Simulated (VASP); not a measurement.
Wanted: the native input for a VASP 6.6.1 run.

- Task: single point
- Functional: PBE
- Potentials or basis: VASP PAW PBE potentials, release 64 (In_d, As)
- Cutoff: 400 eV
- k mesh: 4 × 4 × 1
- Occupations: methfessel-paxton, width 0.1 eV
- Spin: no spin polarisation
- Dipole correction: yes
- Further INCAR settings: ALGO = Normal; EDIFF = 1e-06; NBANDS = 16; NELMDL = -8

The structure of InAs lies in POSCAR:

```
InAs
1.0
    4.2680965312      0.0000000000      0.0000000000
    2.1340482656      3.6962800219      0.0000000000
    0.0000000000      0.0000000000     16.8712215562
In As
1 1
Direct
    0.0000000000      0.0000000000      0.4741802467
    0.3333333333      0.3333333333      0.5258197533
```

These files were run (other wordings do the same):

INCAR

```
SYSTEM = InAs
PREC = Accurate ; ENCUT = 400
EDIFF = 1E-6 ; ISMEAR = 1
SIGMA = 0.1 ; LREAL = .FALSE.
LASPH = .TRUE. ; NELM = 120
ALGO = Normal ; ISIF = 2
LWAVE = .FALSE. ; LCHARG = .FALSE.
LDIPOL = .TRUE. ; IDIPOL = 3
DIPOL = 0.5 0.5 0.500 ; GGA = PE
NBANDS = 16 ; GGA_COMPAT = .FALSE.
NELMDL = -8
```

KPOINTS

```
regular mesh
0
G
  4 4 1
  0 0 0
```

Potentials or basis: VASP PAW PBE potentials, release 64 (In_d, As).

Run with:

```sh
$ cat potpaw_PBE.64/In_d/POTCAR potpaw_PBE.64/As/POTCAR > POTCAR
$ mpirun -np 1 vasp_std > vasp.out
```

Results of the run:

```json
{"Largest force": "0.442 eV/Å", "Band gap on the k mesh": "1.02 eV"}
```

Caveat: the k points lie up to 0.42 Å⁻¹ apart; spin-orbit coupling is left out, which moves the levels of the heavy elements.

It took 25 s on 1 thread of Intel Xeon 8481C, on a shared host, peak memory 0.27 GiB.
